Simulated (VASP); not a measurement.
# TiAl (P-6m2) in VASP: a series of runs

Runs on TiAl. Level: PBEsol. Tasks: single point.

Everything below comes from runs of VASP 6.6.1. Logs are shortened: lines on timing, memory, paths and dates and some standing lists are left out, and cuts for length are marked.

## 1. The cell of the first run

It takes space group P-6m2 (No. 187, hexagonal). The conventional cell has a = 2.957 Å, b = 2.957 Å, c = 4.797 Å, α = 90.00°, β = 90.00°, γ = 120.00°. Ti (site symmetry -6m2) has 6 Al at 2.94 Å and 6 Ti at 2.96 Å within 3.9 Å. Al (site symmetry -6m2) has 6 Ti at 2.94 Å and 6 Al at 2.96 Å within 3.9 Å.

## 2. Single point, PBEsol, collinear spin (18.17 Å³/atom)

INCAR reads:

```
SYSTEM = TiAl
ALGO     = Normal         ! electronic algorithm
EDIFF    = 1E-6           ! SCF threshold, eV
ENCUT    = 520            ! plane-wave cutoff, eV
GGA      = PS             ! functional
ISIF     = 2              ! what is computed and relaxed
ISMEAR   = 0              ! smearing method
ISPIN    = 2              ! spin polarisation
LASPH    = .TRUE.         ! aspherical terms in the spheres
LCHARG   = .FALSE.        ! write CHGCAR
LMAXMIX  = 4              ! l up to which the mixer works
LORBIT   = 11             ! projections on sites
LREAL    = .FALSE.        ! projectors in reciprocal space
LWAVE    = .FALSE.        ! write WAVECAR
MAGMOM   = 0.875 0        ! initial moments
NBANDS   = 18             ! bands
NELM     = 150            ! most SCF steps
NUPDOWN  = 0.875          ! fixed moment
PREC     = Accurate       ! precision mode
SIGMA    = 0.15           ! smearing width, eV
```

KPOINTS reads:

```
k-points
0
G
  21 21 12
  0 0 0
```

POSCAR reads:

```
TiAl
1.0
    2.9571946349      0.0000000000      0.0000000000
   -1.4785973175      2.5610056778      0.0000000000
    0.0000000000      0.0000000000      4.7970577516
Ti Al
1 1
Direct
    0.0000000000      0.0000000000      0.0000000000
    0.3333333333      0.6666666667      0.5000000000
```

Potentials or basis: VASP PAW PBE potentials, release 64 (Ti_sv, Al).

Run with:

```bash
$ cat potpaw_PBE.64/Ti_sv/POTCAR potpaw_PBE.64/Al/POTCAR > POTCAR
$ mpirun -np 1 vasp_std > vasp.out
```

OUTCAR:

```text
SYSTEM = TiAl
   EDIFF = 1E-6
   ENCUT = 520
   GGA = PS
   ISIF = 2
   ISMEAR = 0
   ISPIN = 2
   LASPH = .TRUE.
   LORBIT = 11
   LREAL = .FALSE.
   NELM = 150
   NUPDOWN = 0.875
   PREC = Accurate

 ion  position               nearest neighbor table
   1  0.000  0.000  0.000-   2 2.94   2 2.94   2 2.94   2 2.94   2 2.94   2 2.94
   2  0.333  0.667  0.500-   1 2.94   1 2.94   1 2.94   1 2.94   1 2.94   1 2.94

  LATTYP: Found a hexagonal cell.
 ALAT       =     2.9571946349
 C/A-ratio  =     1.6221650395

  Lattice vectors:

 A1 = (   2.9571946349,   0.0000000000,   0.0000000000)
 A2 = (  -1.4785973175,   2.5610056778,   0.0000000000)
 A3 = (   0.0000000000,   0.0000000000,   4.7970577516)

Analysis of symmetry for initial positions (statically):
=====================================================================
 Subroutine PRICEL returns:
 Original cell was already a primitive cell.

 Routine SETGRP: Setting up the symmetry group for a
 hexagonal supercell.

 Subroutine GETGRP returns: Found 12 space group operations
 (whereof 12 operations were pure point group operations)
 out of a pool of 24 trial point group operations.

The static configuration has the point symmetry D_3h.

Analysis of symmetry for dynamics (positions and initial velocities):
=====================================================================
 Subroutine PRICEL returns:
 Original cell was already a primitive cell.

 Routine SETGRP: Setting up the symmetry group for a
 hexagonal supercell.

 Subroutine GETGRP returns: Found 12 space group operations
 (whereof 12 operations were pure point group operations)
 out of a pool of 24 trial point group operations.

The dynamic configuration has the point symmetry D_3h.

Analysis of structural, dynamic, and magnetic symmetry:
=====================================================================
 Subroutine PRICEL returns:
 Original cell was already a primitive cell.

 Routine SETGRP: Setting up the symmetry group for a
 hexagonal supercell.

 Subroutine GETGRP returns: Found 12 space group operations
 (whereof 12 operations were pure point group operations)
 out of a pool of 24 trial point group operations.

The overall configuration has the point symmetry D_3h.

 Subroutine INISYM returns: Found 12 space group operations
 (whereof 12 operations are pure point group operations),
 and found     1 'primitive' translations

----------------------------------------------------------------------------------------

                                     Primitive cell

  volume of cell :      36.3300

  direct lattice vectors                    reciprocal lattice vectors
     2.957194635  0.000000000  0.000000000     0.338158330  0.195235803  0.000000000
    -1.478597318  2.561005678  0.000000000     0.000000000  0.390471606  0.000000000
     0.000000000  0.000000000  4.797057752     0.000000000  0.000000000  0.208461113

  length of vectors
     2.957194635  2.957194635  4.797057752     0.390471606  0.390471606  0.208461113

  position of ions in fractional coordinates (direct lattice)
     0.000000000  0.000000000  0.000000000
     0.333333333  0.666666667  0.500000000

  ion indices of the primitive-cell ions
   primitive index   ion index
                 1           1
                 2           2

----------------------------------------------------------------------------------------

 KPOINTS: k-points

Automatic generation of k-mesh.
 Grid dimensions read from file:
 generate k-points for:   21   21   12

 Generating k-lattice:

  Cartesian coordinates                     Fractional coordinates (reciprocal lattice)
     0.016102778  0.009296943  0.000000000     0.047619048 -0.000000000  0.000000000
     0.000000000  0.018593886  0.000000000     0.000000000  0.047619048  0.000000000
     0.000000000  0.000000000  0.017371759     0.000000000  0.000000000  0.083333333

  Length of vectors
     0.018593886  0.018593886  0.017371759

  Shift w.r.t. Gamma in fractional coordinates (k-lattice)
     0.000000000  0.000000000  0.000000000

 Subroutine IBZKPT returns following result:
 ===========================================

 Found    336 irreducible k-points:

 Following reciprocal coordinates:
            Coordinates               Weight
  0.000000  0.000000  0.000000      1.000000
  0.047619  0.000000  0.000000      6.000000
  0.095238  0.000000  0.000000      6.000000
  0.142857  0.000000  0.000000      6.000000
  0.190476  0.000000  0.000000      6.000000
  0.238095  0.000000  0.000000      6.000000
[... 16 lines left out ...]
  0.142857  0.095238  0.000000     12.000000
  0.190476  0.095238  0.000000     12.000000
 [... further k-points ...]
   k-points           NKPTS =    336   k-points in BZ     NKDIM =    336   number of bands    NBANDS=     18
   number of dos      NEDOS =    301   number of ions     NIONS =      2
   total plane-waves  NPLWV =  20736
   dimension x,y,z NGX =    24 NGY =   24 NGZ =   36
   dimension x,y,z NGXF=    48 NGYF=   48 NGZF=   72
   ions per type =               1   1
   NGX,Y,Z   is equivalent  to a cutoff of  13.49, 13.49, 12.48 a.u.
   NGXF,Y,Z  is equivalent  to a cutoff of  26.98, 26.98, 24.95 a.u.
 SYSTEM =  TiAl
   PREC   = accura    normal or accurate (medium, high low for compatibility)
   ISTART =      0    job   : 0-new  1-cont  2-samecut
   ICHARG =      2    charge: 1-file 2-atom 10-const
   ISPIN  =      2    spin polarized calculation?
   LNONCOLLINEAR =      F non collinear calculations
   LSORBIT =      F    spin-orbit coupling
   LASPH  =      T    aspherical Exc in radial PAW
   ENCUT  =  520.0 eV  38.22 Ry    6.18 a.u.   5.50  5.50  8.92*2*pi/ulx,y,z
   NELM   =    150;   NELMIN=  2; NELMDL= -5     # of ELM steps
   EDIFF  = 0.1E-05   stopping-criterion for ELM
   LREAL  =      F    real-space projection
   EDIFFG = 0.1E-04   stopping-criterion for IOM
   NSW    =      0    number of steps for IOM
   IBRION =     -1    ionic relax: 0-MD 1-quasi-New 2-CG
   NFREE  =      0    steps in history (QN), initial steepest desc. (CG)
   ISIF   =      2    stress and relaxation
   ISYM   =      2    0-nonsym 1-usesym 2-fastsym
   POTIM  = 0.5000    time-step for ionic-motion
   TEBEG  =    0.0;   TEEND  =   0.0 temperature during run
   PSTRESS=    0.0 pullay stress
   NELECT =      15.0000    total number of electrons
   NUPDOWN=       0.8750    fix difference up-down
   EMIN   =  10.00;   EMAX   =-10.00  energy-range for DOS
   EFERMI =   0.00;   METHOD = LEGACY
   ISMEAR =     0;   SIGMA  =   0.15  broadening in eV -4-tet -1-fermi 0-gaus
   EFERMI_NEDOS =   21; number of points for ismear=-14 and -15
   IALGO  =     38    algorithm
   IMIX   =      4    mixing-type and parameters
     AMIX     =   0.40;   BMIX     =  1.00
     AMIX_MAG =   1.60;   BMIX_MAG =  1.00
  volume/ion in A,a.u.               =      18.17       122.58
  Fermi-wavevector in a.u.,A,eV,Ry     =   1.219037  2.303645 20.218945  1.486051
  Thomas-Fermi vector in A             =   2.354303
   LORBIT       =     11    0 simple, 1 ext, 2 COOP (PROOUT), +10 PAW based schemes
   GGA     = PS    functional components
   LHFCALC =     F    Hartree Fock is set to
   AEXX    =    0.0000 exact exchange contribution
   IVDW    =     0    specifies the selected vdW correction
   LEPSILON=     F    determine dielectric tensor
   LRPA    =     F    only Hartree local field effects (RPA)
 spin polarized calculation
 Gauss-broadening in eV      SIGMA  =   0.15
  energy-cutoff  :      520.00
  volume of cell :       36.33
 maximum number of plane-waves:      1004
 NGX is ok and might be reduce to    24

 number of electron      14.9999998 magnetization       0.8750000

 Free energy of the ion-electron system (eV)
  ---------------------------------------------------
  ext. energy  EPLUGINS =         0.00000000
  ---------------------------------------------------
  free energy    TOTEN  =       -12.77361229 eV

  energy without entropy =      -12.75361443  energy(sigma->0) =      -12.76361336

 E-fermi :   6.9214     XC(G=0): -10.6549

 val. band max:        7.1964814612   @ k =   0.2381   0.0476   0.4167
 cond. band min:       6.9240610359   @ k =   0.2381   0.0000   0.2500
 fundamental gap:     -0.2724204253
 Fermi energy:         7.1987480813

 spin component 1

 k-point     1 :       0.0000    0.0000    0.0000
  band No.  band energies     occupation
      1     -49.7529      1.00000
      2     -26.1438      1.00000
      3     -25.8364      1.00000
      4     -25.8364      1.00000
      5      -1.6641      1.00000
      6       4.4453      1.00000
[... 10 lines left out ...]
     17      20.0501      0.00000
     18      23.0977      0.00000
[... 463 lines left out ...]
 k-point    24 :       0.1905    0.0952    0.0000
  band No.  band energies     occupation
      1     -49.7191      1.00000
      2     -26.1095      1.00000
      3     -26.0513      1.00000
      4     -25.8972      1.00000
      5      -0.2124      1.00000
      6       5.2854      1.00000
[... 10 lines left out ...]
     17      21.1870      0.00000
     18      21.8734      0.00000

 [... further k-points ...]

 spin component 2

 k-point     1 :       0.0000    0.0000    0.0000
  band No.  band energies     occupation
      1     -49.2626      1.00000
      2     -25.7093      1.00000
      3     -25.3141      1.00000
      4     -25.3141      1.00000
      5      -1.4800      1.00000
      6       5.0905      1.00000
[... 10 lines left out ...]
     17      20.5487      0.00000
     18      23.2937      0.00000
[... 463 lines left out ...]
 k-point    24 :       0.1905    0.0952    0.0000
  band No.  band energies     occupation
      1     -49.2293      1.00000
      2     -25.6750      1.00000
      3     -25.5252      1.00000
      4     -25.3738      1.00000
      5      -0.0337      1.00000
      6       5.5642      1.00000
[... 10 lines left out ...]
     17      21.4247      0.00000
     18      22.3085      0.00000

 [... further k-points ...]

------------------------ aborting loop because EDIFF is reached ----------------------------------------

  FORCE on cell =-STRESS in cart. coord.  units (eV):
  Direction    XX          YY          ZZ          XY          YZ          ZX
  --------------------------------------------------------------------------------------
  -------------------------------------------------------------------------------------
  Total       -1.8874040     -1.8874040     -2.7873097      0.0000000      0.0000000     -0.0000000
  in kB      -83.2357802    -83.2357802   -122.9222239      0.0000000      0.0000000     -0.0000000
  external PRESSURE =     -96.4645948 kB  Pullay stress =       0.0000000 kB

 VOLUME and BASIS-vectors are now :
 -----------------------------------------------------------------------------
  energy-cutoff  :      520.00
  volume of cell :       36.33
      direct lattice vectors                 reciprocal lattice vectors
     2.957194635  0.000000000  0.000000000     0.338158330  0.195235803  0.000000000
    -1.478597318  2.561005678  0.000000000     0.000000000  0.390471606  0.000000000
     0.000000000  0.000000000  4.797057752     0.000000000  0.000000000  0.208461113

 POSITION                                       TOTAL-FORCE (eV/Angst)
 -----------------------------------------------------------------------------------
      0.00000      0.00000      0.00000        -0.000000     -0.000000      0.000000
     -0.00000      1.70734      2.39853         0.000000      0.000000      0.000000
 -----------------------------------------------------------------------------------
    total drift:                                0.000000     -0.000000      0.000000

  FREE ENERGIE OF THE ION-ELECTRON SYSTEM (eV)
  ---------------------------------------------------
  free  energy   TOTEN  =       -12.7736122886 eV

  energy  without entropy=      -12.7536144316  energy(sigma->0) =      -12.76361336

 total charge

# of ion       s       p       d       tot
------------------------------------------
    1        2.203   6.110   1.857  10.170
    2        0.424   0.345   0.000   0.770
--------------------------------------------------
tot          2.627   6.455   1.857  10.940

 magnetization (x)

# of ion       s       p       d       tot
------------------------------------------
    1        0.007   0.038   0.506   0.551
    2       -0.002   0.010   0.000   0.008
--------------------------------------------------
tot          0.006   0.047   0.506   0.559
```

It took 7 min on 1 thread of Intel Xeon (Emerald Rapids), shared host; peak memory 0.43 GiB.

What came out:

| Property | Result |
| --- | --- |
| Free energy | -12.7736 eV |
| Pressure | -9.6 GPa |
| Net moment | 0.88 μB per cell |
| Site moments | Ti +0.55; Al +0.01 μB |
| Valence electrons inside the program's atomic spheres | Ti 10.17; Al 0.77 |

Caveat: the cell stands under tension; the PAW data sets were made with another functional, which shifts forces and pressure a little; the total moment is fixed, so each spin has its own Fermi level and the state may be an excited one.

## 3. Single point, PBEsol, collinear spin (18.17 Å³/atom)

INCAR reads:

```
SYSTEM = TiAl
  PREC = Accurate
  ENCUT = 520
  EDIFF = 1E-7
  ISMEAR = 0
  SIGMA = 0.15
  LREAL = .False.
  LASPH = .True.
  NELM = 150
  ALGO = Normal
  ISIF = 2
  LWAVE = .False.
  LCHARG = .True.
  ISPIN = 2
  MAGMOM = 0.25 0
  LORBIT = 11
  NUPDOWN = 0.25
  LMAXMIX = 4
  GGA = PS
  LELF = .True.
  LVHAR = .True.
  NBANDS = 18
```

KPOINTS reads:

```
Automatic mesh
0
Gamma
  21 21 12
  0 0 0
```

POSCAR is that of step 2.

Potentials or basis: VASP PAW PBE potentials, release 64 (Ti_sv, Al).

Run with:

```bash
$ cat potpaw_PBE.64/Ti_sv/POTCAR potpaw_PBE.64/Al/POTCAR > POTCAR
$ mpirun -np 1 vasp_std > vasp.out
```

Wall time 7.2 min (1 thread of Intel Xeon 8481C, shared host); peak memory 0.43 GiB.

Results (log left out):

```
Free energy                                           : -12.8111 eV
Pressure                                              : -10.1 GPa
Net moment                                            : 0.25 μB per cell
Site moments                                          : Ti +0.15; Al +0.00 μB
Valence electrons inside the program's atomic spheres : Ti 10.16; Al 0.77
```

Stress tensor (GPa, compression positive):
```
 -9.50   0.00   0.00
  0.00  -9.50   0.00
  0.00   0.00 -11.39
```

Caveat: the cell stands under tension; the PAW data sets were made with another functional, which shifts forces and pressure a little; the total moment is fixed, so each spin has its own Fermi level and the state may be an excited one.
